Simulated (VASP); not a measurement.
Write the native input for VASP 6.6.1 that does the following.

| Item | Value |
| --- | --- |
| Task | single point |
| Functional | PBE |
| Potentials or basis | VASP PAW PBE potentials, release 64 (Ga_d, As) |
| Cutoff | 500 eV |
| k mesh | 10 × 10 × 10 |
| Occupations | gaussian, width 0.01 eV |
| Spin | no spin polarisation |
| Dipole correction | no |
| Further INCAR settings | ALGO = Normal; EDIFF = 1e-06; NBANDS = 16 |

The structure of GaAs lies in POSCAR:

```
GaAs
1.0
    0.0000000000      2.8729561780      2.8729561780
    2.8729561780      0.0000000000      2.8729561780
    2.8729561780      2.8729561780      0.0000000000
Ga As
1 1
Direct
    0.0000000000      0.0000000000      0.0000000000
    0.2500000000      0.2500000000      0.2500000000
```

The input as run:

INCAR

```
PREC = Accurate
ENCUT = 500
EDIFF = 1E-6
ISMEAR = 0
SIGMA = 0.01
LREAL = False
LASPH = True
NELM = 120
ALGO = Normal
ISIF = 2
LWAVE = False
LCHARG = True
GGA = PE
LELF = True
LVHAR = True
NBANDS = 16
GGA_COMPAT = False
```

KPOINTS

```
Automatic mesh
0
Gamma
  10 10 10
```

Potentials or basis: VASP PAW PBE potentials, release 64 (Ga_d, As).

Launch:

```console
$ cat potpaw_PBE.64/Ga_d/POTCAR potpaw_PBE.64/As/POTCAR > POTCAR
$ mpirun -np 1 vasp_std > vasp.out
```

It gave:

The pressure is 0.1 GPa and the band gap on the k mesh is 0.16 eV.

Caveat: semilocal functionals underestimate gaps, and a narrow one can read as zero.

Wall time 34 s on 1 thread of Intel Xeon 8481C, with other jobs on the host, peak memory 0.19 GiB.
